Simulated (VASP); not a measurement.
Runs of VASP 6.6.1 on AlN. The structure is that of space group F-43m (No. 216), or close to it. The cells are those of the table. 

```tsv
task	cell	gap on the mesh (eV)	pressure (GPa)
single point	a = 3.034 Å, angles 60.0°, 2 atoms	3.24	8.7
single point	a = 3.043 Å, angles 60.0°, 2 atoms	3.24	6.6
relaxation of cell and atoms	relaxed to 8 GPa from a = 3.056 Å, angles 60.0°, 2 atoms	3.24	8.0
single point	a = 3.006 Å, angles 60.0°, 2 atoms	3.25	(a)
single point	a = 3.018 Å, angles 60.0°, 2 atoms	3.25	12.8
```

Alike in all rows: level LDA; potentials or basis VASP PAW LDA potentials, release 64 (Al, N); no spin polarisation; k mesh 10 × 10 × 10; cutoff (eV) 600; smearing gaussian 0.01 eV.

**Question.** Fill in the values left out.

**Answer.** (a) 15.8.

Caveats: the cell stands under pressure (at least some runs); the cell is relaxed towards a set pressure, so the run minimises the enthalpy, not the energy (at least some runs).

A k mesh can miss the band edges.

Wall time of the runs with 2 atoms in the input: LDA single point (4 runs), 3.6 to 9.1 s each; LDA cell relaxation, 14 s. They ran on one MPI rank of Intel Xeon (Emerald Rapids) or Intel Xeon 8481C. This isn't a like-for-like benchmark. The hosts were shared, so the times are rough.
